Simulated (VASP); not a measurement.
LaScO3:

```
La Sc O
1.0
     5.79590    0.00000    0.00000
     0.00000    8.09609    0.00000
     0.00000    0.00000    5.67838
La Sc O
4 4 12
Direct
  0.95609 0.25000 0.01092
  0.54391 0.75000 0.51092
  0.45609 0.25000 0.48908
  0.04391 0.75000 0.98908
  0.50000 0.00000 0.00000
  0.00000 0.00000 0.50000
  0.00000 0.50000 0.50000
  0.50000 0.50000 0.00000
  0.53215 0.25000 0.90202
  0.96785 0.75000 0.40202
  0.03215 0.25000 0.59798
  0.46785 0.75000 0.09798
  0.29583 0.94787 0.70429
  0.20417 0.05213 0.20429
  0.79583 0.55213 0.79571
  0.70417 0.44787 0.29571
  0.70417 0.05213 0.29571
  0.79583 0.94787 0.79571
  0.20417 0.44787 0.20429
  0.29583 0.55213 0.70429
```

Base run:

- Program: VASP 6.6.1
- Functional: r2SCAN
- Potentials or basis: VASP PAW PBE potentials, release 64 (La, Sc_sv, O)
- Cutoff: 660 eV
- k mesh: 4 × 4 × 4
- Occupations: gaussian, width 0.01 eV
- Spin: no spin polarisation

Its results: band gap on the k mesh 4.52 eV; pressure 0.4 GPa; largest force 0.068 eV/Å.

The run is repeated on the same cell with these changes: functional from r2SCAN to PBE; cutoff from 660 eV to 600 eV; occupations from gaussian, width 0.01 eV to fermi-dirac, width 0.02 eV. What comes out?

Band gap on the k mesh 3.93 eV; pressure 2.6 GPa; largest force 0.130 eV/Å.

Caveats: spin-orbit coupling is left out, which moves the levels of the heavy elements; the PAW data sets were made with another functional, which shifts forces and pressure a little (at least some runs).

A k mesh can miss the band edges.

Wall time of the runs with 20 atoms in the input: PBE single point, 32 min on one MPI rank of Intel Xeon Platinum 8259CL (Skylake/Cascade Lake); r2SCAN single point, 44 min on 4 MPI ranks of virtual AMD Turin. Launch command of the longer: `mpirun -np 4 vasp_std > vasp.out`. This isn't a like-for-like benchmark. The hosts were shared with other jobs, which can slow a run.
